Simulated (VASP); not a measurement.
Input of a VASP 6.6.1 run:

Contents of INCAR:

```
  ALGO = Normal
  EDIFF = 1E-7
  EDIFFG = -0.002
  ENCUT = 600
  GGA = PE
  GGA_COMPAT = False
  IBRION = 2
  ISIF = 3
  ISMEAR = 0
  LASPH = True
  LCHARG = False
  LREAL = False
  LWAVE = False
  NELM = 120
  NELMIN = 4
  NSW = 100
  PREC = Accurate
  SIGMA = 0.02
```

Contents of KPOINTS:

```
k-points
0
Gamma
  8 8 8
```

Contents of POSCAR:

```
Si3N4
1.0
    0.0000000000      3.8937180000      3.8937180000
    3.8937180000      0.0000000000      3.8937180000
    3.8937180000      3.8937180000      0.0000000000
Si N
6 8
Direct
    0.1250000000      0.1250000000      0.6250000000
    0.1250000000      0.6250000000      0.1250000000
    0.6250000000      0.1250000000      0.1250000000
    0.1250000000      0.1250000000      0.1250000000
    0.7500000000      0.7500000000      0.7500000000
    0.5000000000      0.5000000000      0.5000000000
    0.3675630000      0.3675630000      0.3675630000
    0.3526890000      0.8824370000      0.8824370000
    0.8824370000      0.8824370000      0.3526890000
    0.8824370000      0.3526890000      0.8824370000
    0.3675630000      0.3675630000      0.8973110000
    0.3675630000      0.8973110000      0.3675630000
    0.8824370000      0.8824370000      0.8824370000
    0.8973110000      0.3675630000      0.3675630000
```

Potentials or basis: VASP PAW PBE potentials, release 64 (Si, N).

Launch:

```bash
$ cat potpaw_PBE.64/Si/POTCAR potpaw_PBE.64/N/POTCAR > POTCAR
$ mpirun -np 1 vasp_std > vasp.out
```

(1) What does it give for the band gap on the k mesh?

(2) Predict the space group after relaxing (to 0.1 Å).

(3) Estimate the relaxed volume.

(4) Estimate the relaxed cell.

Results:

(1) 3.34 eV (least direct gap 3.38 eV).

(2) Fd-3m (No. 227).

(3) 8.43 Å³/atom.

(4) a = 5.506 Å, b = 5.506 Å, c = 5.506 Å, α = 60.00°, β = 60.00°, γ = 60.00°.

Timing: the PBE cell relaxation behind this (14 atoms in its input) took 12 min on one MPI rank of virtual AMD Turin. The host was shared with other jobs.
